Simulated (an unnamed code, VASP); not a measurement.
**VI in VASP and in the unnamed code**

```
CELL_PARAMETERS angstrom
3.68089 0.00000 0.00000
0.00000 3.68089 0.00000
0.00000 0.00000 3.68089
ATOMIC_POSITIONS crystal
V 0.00000 0.00000 0.00000
I 0.50000 0.50000 0.50000
```

Alike in both runs: functional r2SCAN; k mesh 4 × 4 × 4; occupations gaussian, width 0.1 eV; collinear spin.

The unnamed code relaxed the structure, and its values are those at the end. VASP's run is a single point on that final structure, the one shown.

|  | VASP | unnamed code |
| --- | --- | --- |
| version | VASP 6.6.1 | unnamed code |
| potentials or method | VASP PAW PBE potentials, release 64 (V_sv, I) | scalar-relativistic, plane waves, PAW |
| plane-wave cutoff (eV) | 520 | 500 |
| valence electrons in the cell | 20 | 30 |

|  | VASP | unnamed code | unnamed code less VASP |
| --- | --- | --- | --- |
| gap on the k mesh at the Fermi level (eV) | none | none | - |
| pressure (GPa) | 0.0 | 0.0 | 0.00 |
| net moment per atom (μB) | 1.95 | 1.95 | 0.000 |
| size of the moment on the site where the two differ most (μB) | 3.19 | 3.42 | +0.230 |

VASP's potentials were made for PBE, not for r2SCAN. Site moments also hang on the region over which each program counts them. A gap of «none» marks a metal or a gap that the smearing closes. VASP's potentials hold 20 valence electrons a cell and the unnamed code's 30, so a difference there can come from the potentials and not from the codes.

The k mesh is coarse, so the values compare programs but aren't converged. Spin-orbit coupling is off throughout.

How long it took:

- unnamed code: 16 s of wall time on 1 thread of an Intel Xeon 6975P-C (Granite Rapids), started by `dft run input.yaml --threads 1 --pin off --max-ram 2560MiB --backend cpu --events-out ev --progress --plain --runs-dir out`.

Each run was timed once on a host shared with other jobs, which can slow it. The unnamed code's time covers its whole relaxation, of 5 steps. The unnamed code was a development build.
